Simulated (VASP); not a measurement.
AlP, 2 atoms in the cell. The cell holds a slab with vacuum, 2 atoms: a = 4.010 Å, b = 4.010 Å, c = 28.000 Å, α = 90.00°, β = 90.00°, γ = 120.00°. 

| Quantity | Value |
| --- | --- |
| Program | VASP 6.6.1 |
| Task | single point |
| Functional | PBE |
| Potentials or basis | VASP PAW PBE potentials, release 64 (Al, P) |
| Cutoff | 400 eV |
| k mesh | 9 × 9 × 1 |
| Occupations | gaussian, width 0.02 eV |
| Spin | no spin polarisation |
| Dipole correction | yes |
| Further INCAR settings | ALGO = Normal; EDIFF = 1e-06; NBANDS = 11; NELMDL = -8 |

Potentials or basis: VASP PAW PBE potentials, release 64 (Al, P).

Launch:

```sh
$ cat potpaw_PBE.64/Al/POTCAR potpaw_PBE.64/P/POTCAR > POTCAR
$ mpirun -np 1 vasp_std > vasp.out
```

Hardware: 1 thread of Intel Xeon 8481C (shared host).

Q: How long does it take, and how much memory?

A: Wall time 94 s on 1 thread of Intel Xeon 8481C, on a shared host, peak memory 0.37 GiB. Counts: scf iterations 25, k points 12.
